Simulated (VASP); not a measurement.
Here is a VASP 6.6.1 calculation.

Contents of INCAR:

```
PREC = Accurate
ENCUT = 600
EDIFF = 1E-6
ISMEAR = -1
SIGMA = 0.05
LREAL = False
LASPH = True
NELM = 200
ALGO = Normal
ISIF = 2
LWAVE = False
LCHARG = False
ISPIN = 2
MAGMOM = 2 2 0 0 0 0
LORBIT = 11
LMAXMIX = 4
GGA = RP
NBANDS = 38
GGA_COMPAT = False
```

Contents of KPOINTS:

```
regular mesh
0
Gamma
  6 6 9
```

Contents of POSCAR:

```
VO2
1.0
    4.5072020454      0.0000000000      0.0000000000
    0.0000000000      4.5072020454      0.0000000000
    0.0000000000      0.0000000000      3.0444500000
V O
2 4
Direct
    0.5000000000      0.5000000000      0.5000000000
    0.0000000000      0.0000000000      0.0000000000
    0.2003580000      0.7996420000      0.5000000000
    0.7996420000      0.2003580000      0.5000000000
    0.7003580000      0.7003580000      0.0000000000
    0.2996420000      0.2996420000      0.0000000000
```

Potentials or basis: VASP PAW PBE potentials, release 64 (V_sv, O).

Run with:

```sh
$ cat potpaw_PBE.64/V_sv/POTCAR potpaw_PBE.64/O/POTCAR > POTCAR
$ mpirun -np 1 vasp_std > vasp.out
```

Q: Predict the site moments.

A: V +1.10; O -0.08 μB.

Q: What does it give for the pressure?

A: -3.1 GPa.

Forces on the atoms (eV/Å):
```
V    0.000  0.000  0.000
V    0.000  0.000  0.000
O   -0.155  0.155  0.000
O    0.155 -0.155  0.000
O   -0.155 -0.155  0.000
O    0.155  0.155  0.000
```

Caveat: the stress differs along the axes, from -14 to 3 GPa; the PAW data sets were made with another functional, which shifts forces and pressure a little.

Timing: the RPBE single point behind this (6 atoms in its input) took 9.7 min of wall time on one MPI rank of virtual AMD Turin. The host was shared, so the time is rough.
